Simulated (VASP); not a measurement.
# SrCl2 (Fm-3m) in VASP: further runs

Runs on SrCl2. Level: PBE. Tasks: single point.

All numbers are computed with VASP 6.6.1; they aren't measurements. Logs are shortened: lines on timing, memory, paths and dates and some standing lists are left out, and cuts for length are marked.

## 1. The cell of the first run

It takes space group Fm-3m (No. 225, cubic). Conventional cell: a = 6.821 Å, b = 6.821 Å, c = 6.821 Å, α = 90.00°, β = 90.00°, γ = 90.00°. Within 3.9 Å of Sr (site symmetry m-3m) lie 8 Cl at 2.95 Å. Cl (site symmetry -43m) has 4 Sr at 2.95 Å and 6 Cl at 3.41 Å within 3.9 Å.

## 2. Single point, PBE (26.44 Å³/atom)

File INCAR:

```
PREC = Accurate
ENCUT = 500
EDIFF = 1E-6
ISMEAR = 0
SIGMA = 0.02
LREAL = F
LASPH = T
NELM = 120
ALGO = Normal
ISIF = 2
LWAVE = F
LCHARG = F
GGA = PE
NBANDS = 19
GGA_COMPAT = F
```

File KPOINTS:

```
regular mesh
0
Gamma
  6 6 6
```

File POSCAR:

```
SrCl2
1.0
    0.0000000000      3.4103015915      3.4103015915
    3.4103015915      0.0000000000      3.4103015915
    3.4103015915      3.4103015915      0.0000000000
Sr Cl
1 2
Direct
    0.0000000000      0.0000000000      0.0000000000
    0.2500000000      0.2500000000      0.2500000000
    0.7500000000      0.7500000000      0.7500000000
```

Potentials or basis: VASP PAW PBE potentials, release 64 (Sr_sv, Cl).

Started as:

```sh
$ cat potpaw_PBE.64/Sr_sv/POTCAR potpaw_PBE.64/Cl/POTCAR > POTCAR
$ mpirun -np 1 vasp_std > vasp.out
```

OUTCAR:

```text
PREC = Accurate
   ENCUT = 500
   EDIFF = 1E-6
   ISMEAR = 0
   LREAL = F
   LASPH = T
   NELM = 120
   ISIF = 2
   GGA = PE

 ion  position               nearest neighbor table
   1  0.000  0.000  0.000-   3 2.95   3 2.95   3 2.95   2 2.95   3 2.95   2 2.95   2 2.95   2 2.95

   2  0.250  0.250  0.250-   1 2.95   1 2.95   1 2.95   1 2.95
   3  0.750  0.750  0.750-   1 2.95   1 2.95   1 2.95   1 2.95

  LATTYP: Found a face centered cubic cell.
 ALAT       =     6.8206031830

  Lattice vectors:

 A1 = (   0.0000000000,   3.4103015915,   3.4103015915)
 A2 = (   3.4103015915,   0.0000000000,   3.4103015915)
 A3 = (   3.4103015915,   3.4103015915,   0.0000000000)

Analysis of symmetry for initial positions (statically):
=====================================================================
 Subroutine PRICEL returns:
 Original cell was already a primitive cell.

 Routine SETGRP: Setting up the symmetry group for a
 face centered cubic supercell.

 Subroutine GETGRP returns: Found 48 space group operations
 (whereof 48 operations were pure point group operations)
 out of a pool of 48 trial point group operations.

The static configuration has the point symmetry O_h .

Analysis of symmetry for dynamics (positions and initial velocities):
=====================================================================
 Subroutine PRICEL returns:
 Original cell was already a primitive cell.

 Routine SETGRP: Setting up the symmetry group for a
 face centered cubic supercell.

 Subroutine GETGRP returns: Found 48 space group operations
 (whereof 48 operations were pure point group operations)
 out of a pool of 48 trial point group operations.

The dynamic configuration has the point symmetry O_h .

 Subroutine INISYM returns: Found 48 space group operations
 (whereof 48 operations are pure point group operations),
 and found     1 'primitive' translations

----------------------------------------------------------------------------------------

                                     Primitive cell

  volume of cell :      79.3247

  direct lattice vectors                    reciprocal lattice vectors
     0.000000000  3.410301592  3.410301592    -0.146614599  0.146614599  0.146614599
     3.410301592  0.000000000  3.410301592     0.146614599 -0.146614599  0.146614599
     3.410301592  3.410301592  0.000000000     0.146614599  0.146614599 -0.146614599

  length of vectors
     4.822894762  4.822894762  4.822894762     0.253943934  0.253943934  0.253943934

  position of ions in fractional coordinates (direct lattice)
     0.000000000  0.000000000  0.000000000
     0.250000000  0.250000000  0.250000000
     0.750000000  0.750000000  0.750000000

  ion indices of the primitive-cell ions
   primitive index   ion index
                 1           1
                 2           2
                 3           3

----------------------------------------------------------------------------------------

 KPOINTS: regular mesh

Automatic generation of k-mesh.
 Grid dimensions read from file:
 generate k-points for:    6    6    6

 Generating k-lattice:

  Cartesian coordinates                     Fractional coordinates (reciprocal lattice)
    -0.024435766  0.024435766  0.024435766     0.166666667  0.000000000  0.000000000
     0.024435766 -0.024435766  0.024435766     0.000000000  0.166666667  0.000000000
     0.024435766  0.024435766 -0.024435766     0.000000000  0.000000000  0.166666667

  Length of vectors
     0.042323989  0.042323989  0.042323989

  Shift w.r.t. Gamma in fractional coordinates (k-lattice)
     0.000000000  0.000000000  0.000000000

 Subroutine IBZKPT returns following result:
 ===========================================

 Found     16 irreducible k-points:

 Following reciprocal coordinates:
            Coordinates               Weight
  0.000000  0.000000  0.000000      1.000000
  0.166667  0.000000  0.000000      8.000000
  0.333333  0.000000  0.000000      8.000000
  0.500000  0.000000  0.000000      4.000000
  0.166667  0.166667  0.000000      6.000000
  0.333333  0.166667  0.000000     24.000000
[... 8 lines left out ...]
 -0.333333  0.333333  0.166667     24.000000
 -0.333333  0.500000  0.166667     12.000000
   k-points           NKPTS =     16   k-points in BZ     NKDIM =     16   number of bands    NBANDS=     19
   number of dos      NEDOS =    301   number of ions     NIONS =      3
   total plane-waves  NPLWV =  46656
   dimension x,y,z NGX =    36 NGY =   36 NGZ =   36
   dimension x,y,z NGXF=    72 NGYF=   72 NGZF=   72
   ions per type =               1   2
   NGX,Y,Z   is equivalent  to a cutoff of  12.41, 12.41, 12.41 a.u.
   NGXF,Y,Z  is equivalent  to a cutoff of  24.82, 24.82, 24.82 a.u.
 SYSTEM =  unknown system
   PREC   = accura    normal or accurate (medium, high low for compatibility)
   ISTART =      0    job   : 0-new  1-cont  2-samecut
   ICHARG =      2    charge: 1-file 2-atom 10-const
   ISPIN  =      1    spin polarized calculation?
   LNONCOLLINEAR =      F non collinear calculations
   LSORBIT =      F    spin-orbit coupling
   LASPH  =      T    aspherical Exc in radial PAW
   ENCUT  =  500.0 eV  36.75 Ry    6.06 a.u.   8.79  8.79  8.79*2*pi/ulx,y,z
   NELM   =    120;   NELMIN=  2; NELMDL= -5     # of ELM steps
   EDIFF  = 0.1E-05   stopping-criterion for ELM
   LREAL  =      F    real-space projection
   EDIFFG = 0.1E-04   stopping-criterion for IOM
   NSW    =      0    number of steps for IOM
   IBRION =     -1    ionic relax: 0-MD 1-quasi-New 2-CG
   NFREE  =      0    steps in history (QN), initial steepest desc. (CG)
   ISIF   =      2    stress and relaxation
   ISYM   =      2    0-nonsym 1-usesym 2-fastsym
   POTIM  = 0.5000    time-step for ionic-motion
   TEBEG  =    0.0;   TEEND  =   0.0 temperature during run
   PSTRESS=    0.0 pullay stress
   NELECT =      24.0000    total number of electrons
   NUPDOWN=      -1.0000    fix difference up-down
   EMIN   =  10.00;   EMAX   =-10.00  energy-range for DOS
   EFERMI =   0.00;   METHOD = LEGACY
   ISMEAR =     0;   SIGMA  =   0.02  broadening in eV -4-tet -1-fermi 0-gaus
   EFERMI_NEDOS =   21; number of points for ismear=-14 and -15
   IALGO  =     38    algorithm
   IMIX   =      4    mixing-type and parameters
     AMIX     =   0.40;   BMIX     =  1.00
     AMIX_MAG =   1.60;   BMIX_MAG =  1.00
  volume/ion in A,a.u.               =      26.44       178.44
  Fermi-wavevector in a.u.,A,eV,Ry     =   1.099029  2.076864 16.433995  1.207865
  Thomas-Fermi vector in A             =   2.235417
   LORBIT       =      0    0 simple, 1 ext, 2 COOP (PROOUT), +10 PAW based schemes
   GGA     = PE    functional components
   LHFCALC =     F    Hartree Fock is set to
   AEXX    =    0.0000 exact exchange contribution
   IVDW    =     0    specifies the selected vdW correction
   LEPSILON=     F    determine dielectric tensor
   LRPA    =     F    only Hartree local field effects (RPA)
 non-spin polarized calculation
 Gauss-broadening in eV      SIGMA  =   0.02
  energy-cutoff  :      500.00
  volume of cell :       79.32
 maximum number of plane-waves:      2044
   NGX = 17   NGY = 17   NGZ = 17

 number of electron      23.9999997 magnetization

 Free energy of the ion-electron system (eV)
  ---------------------------------------------------
  ext. energy  EPLUGINS =         0.00000000
  ---------------------------------------------------
  free energy    TOTEN  =       -12.69302515 eV

  energy without entropy =      -12.69302515  energy(sigma->0) =      -12.69302515

 E-fermi :   0.7689     XC(G=0):  -8.5795

 val. band max:        0.6182499404   @ k =   0.5000   0.5000   0.0000
 cond. band min:       6.0828897634   @ k =   0.5000   0.5000   0.0000
 fundamental gap:      5.4646398229
 Fermi energy:         0.7689490522

 k-point     1 :       0.0000    0.0000    0.0000
  band No.  band energies     occupation
      1     -32.0554      2.00000
      2     -14.0790      2.00000
      3     -14.0790      2.00000
      4     -14.0790      2.00000
      5     -12.9096      2.00000
      6     -11.9122      2.00000
[... 11 lines left out ...]
     18       9.7648      0.00000
     19      10.3418      0.00000

 k-point     2 :       0.1667    0.0000    0.0000
  band No.  band energies     occupation
      1     -32.0542      2.00000
      2     -14.2274      2.00000
      3     -14.0839      2.00000
      4     -14.0839      2.00000
      5     -12.6911      2.00000
      6     -11.9781      2.00000
[... 11 lines left out ...]
     18       9.5728      0.00000
     19      10.7950      0.00000

 k-point     3 :       0.3333    0.0000    0.0000
  band No.  band energies     occupation
      1     -32.0517      2.00000
      2     -14.4303      2.00000
      3     -14.0936      2.00000
      4     -14.0936      2.00000
      5     -12.4514      2.00000
      6     -11.9920      2.00000
[... 11 lines left out ...]
     18       9.4643      0.00000
     19      10.0639      0.00000

 k-point     4 :       0.5000    0.0000    0.0000
  band No.  band energies     occupation
      1     -32.0504      2.00000
      2     -14.5074      2.00000
      3     -14.0985      2.00000
      4     -14.0985      2.00000
      5     -12.4499      2.00000
      6     -11.8976      2.00000
[... 231 lines left out ...]
     18       9.7387      0.00000
     19      10.7531      0.00000

 k-point    15 :      -0.3333    0.3333    0.1667
  band No.  band energies     occupation
      1     -32.0492      2.00000
      2     -14.4194      2.00000
      3     -14.3224      2.00000
      4     -14.1165      2.00000
      5     -12.1496      2.00000
      6     -12.0193      2.00000
[... 11 lines left out ...]
     18      10.2072      0.00000
     19      10.7843      0.00000

 k-point    16 :      -0.3333    0.5000    0.1667
  band No.  band energies     occupation
      1     -32.0488      2.00000
      2     -14.4957      2.00000
      3     -14.2630      2.00000
      4     -14.1262      2.00000
      5     -12.1606      2.00000
      6     -11.9726      2.00000
[... 11 lines left out ...]
     18      10.6505      0.00000
     19      10.9920      0.00000

------------------------ aborting loop because EDIFF is reached ----------------------------------------

  FORCE on cell =-STRESS in cart. coord.  units (eV):
  Direction    XX          YY          ZZ          XY          YZ          ZX
  --------------------------------------------------------------------------------------
  -------------------------------------------------------------------------------------
  Total        2.0235781      2.0235781      2.0235781      0.0000000      0.0000000      0.0000000
  in kB       40.8716528     40.8716528     40.8716528      0.0000000      0.0000000      0.0000000
  external PRESSURE =      40.8716528 kB  Pullay stress =       0.0000000 kB

 VOLUME and BASIS-vectors are now :
 -----------------------------------------------------------------------------
  energy-cutoff  :      500.00
  volume of cell :       79.32
      direct lattice vectors                 reciprocal lattice vectors
     0.000000000  3.410301592  3.410301592    -0.146614599  0.146614599  0.146614599
     3.410301592  0.000000000  3.410301592     0.146614599 -0.146614599  0.146614599
     3.410301592  3.410301592  0.000000000     0.146614599  0.146614599 -0.146614599

 POSITION                                       TOTAL-FORCE (eV/Angst)
 -----------------------------------------------------------------------------------
      0.00000      0.00000      0.00000        -0.000000     -0.000000     -0.000000
      1.70515      1.70515      1.70515        -0.000000     -0.000000     -0.000000
      5.11545      5.11545      5.11545         0.000000      0.000000      0.000000
 -----------------------------------------------------------------------------------
    total drift:                                0.000000      0.000000      0.000000

  FREE ENERGIE OF THE ION-ELECTRON SYSTEM (eV)
  ---------------------------------------------------
  free  energy   TOTEN  =       -12.6930251457 eV

  energy  without entropy=      -12.6930251457  energy(sigma->0) =      -12.69302515
```

Run time: 29 s. Hardware: 1 thread of AMD EPYC (Zen 3), shared host; peak memory 0.18 GiB.

What came out:

```yaml
Free_energy: -12.6930 eV
Pressure: 4.1 GPa
Band_gap_on_the_k_mesh: 5.46 eV
```

Caveat: the cell stands under pressure. A k mesh can miss the band edges.

## 3. Single point, PBE

This run uses another cell than the first one, of 29.06 Å³/atom.

File INCAR:

```
SYSTEM = SrCl2
  ALGO = Normal
  EDIFF = 1E-6
  ENCUT = 500
  GGA = PE
  GGA_COMPAT = .False.
  ISIF = 2
  ISMEAR = 0
  LASPH = .True.
  LCHARG = .False.
  LREAL = .False.
  LWAVE = .False.
  NBANDS = 19
  NELM = 120
  PREC = Accurate
  SIGMA = 0.02
```

File KPOINTS:

```
k-points
0
Gamma
  6 6 6
  0 0 0
```

File POSCAR:

```
SrCl2
1.0
    0.0000000000      3.5192138401      3.5192138401
    3.5192138401      0.0000000000      3.5192138401
    3.5192138401      3.5192138401      0.0000000000
Sr Cl
1 2
Direct
    0.0000000000      0.0000000000      0.0000000000
    0.2500000000      0.2500000000      0.2500000000
    0.7500000000      0.7500000000      0.7500000000
```

Potentials or basis: VASP PAW PBE potentials, release 64 (Sr_sv, Cl).

Started as:

```sh
$ cat potpaw_PBE.64/Sr_sv/POTCAR potpaw_PBE.64/Cl/POTCAR > POTCAR
$ mpirun -np 1 vasp_std > vasp.out
```

It took 19 s on 1 thread of Intel Xeon 8481C, shared host; peak memory 0.21 GiB.

It converged, with:

```
Free energy            : -12.7910 eV
Pressure               : 0.1 GPa
Band gap on the k mesh : 5.24 eV (least direct gap 5.51 eV)
```

Levels at points of the mesh, in eV from the valence-band top:
| k point | band 10 | band 11 | band 12 | band 13 | band 14 | band 15 |
| --- | --- | --- | --- | --- | --- | --- |
| (0.00, 0.00, 0.00) | -0.33 | -0.33 | -0.33 | 5.24 | 6.10 | 6.10 |
| (0.50, 0.00, 0.00) | -1.27 | -1.01 | -1.01 | 6.69 | 6.69 | 7.41 |
| (0.50, 0.50, 0.00) | -0.38 | -0.38 | 0.00 | 5.52 | 6.97 | 7.53 |

(Continued in part 2 of 2.)
